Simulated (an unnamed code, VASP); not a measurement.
Al3GaN4 in VASP and in the unnamed code

```
CELL_PARAMETERS angstrom
4.43637 0.00000 0.00000
0.00000 4.43637 0.00000
0.00000 0.00000 4.43637
ATOMIC_POSITIONS crystal
Al 0.50000 0.50000 0.00000
Al 0.50000 0.00000 0.50000
Al 0.00000 0.50000 0.50000
Ga 0.00000 0.00000 0.00000
N 0.74472 0.74472 0.25528
N 0.74472 0.25528 0.74472
N 0.25528 0.74472 0.74472
N 0.25528 0.25528 0.25528
```

Alike in both runs: functional PBEsol; k mesh 6 × 6 × 6; no spin polarisation.

The unnamed code relaxed the structure, and its values are those at the end. VASP's run is a single point on that final structure, the one shown.

```csv
,VASP,unnamed code
version,VASP 6.6.1,unnamed code
potentials or method,"VASP PAW PBE potentials, release 64 (Al, Ga_d, N)","scalar-relativistic, plane waves, PAW"
plane-wave cutoff (eV),520,420
occupations,"gaussian, width 0.01 eV",fixed
valence electrons in the cell,42,42
```

The unnamed code gave:

```
gap on the k mesh at the Fermi level (eV) : 3.26
least direct gap on the mesh (eV)         : 3.26
pressure (GPa)                            : -3.8
```

**Question.** What did VASP give for the same quantities?

**Answer.** gap on the k mesh at the Fermi level (eV): 3.27; least direct gap on the mesh (eV): 3.27; pressure (GPa): -3.9.

VASP's potentials were made for PBE, not for PBEsol. The unnamed code's warnings: stress scf threshold loose.

How long it took:

- unnamed code: 5.5 s of wall time on 2 threads of an Intel Xeon Platinum 8488C (Sapphire Rapids), started by `dft run input.yaml --threads 2 --pin off --max-ram 6144MiB --backend cpu --events-out ev --progress --plain --runs-dir out`.

Each time is that of a single run on a shared host, so it is rough. The unnamed code's time covers its whole relaxation, of 3 steps. The unnamed code was a development build. These times show the scale of the cost.
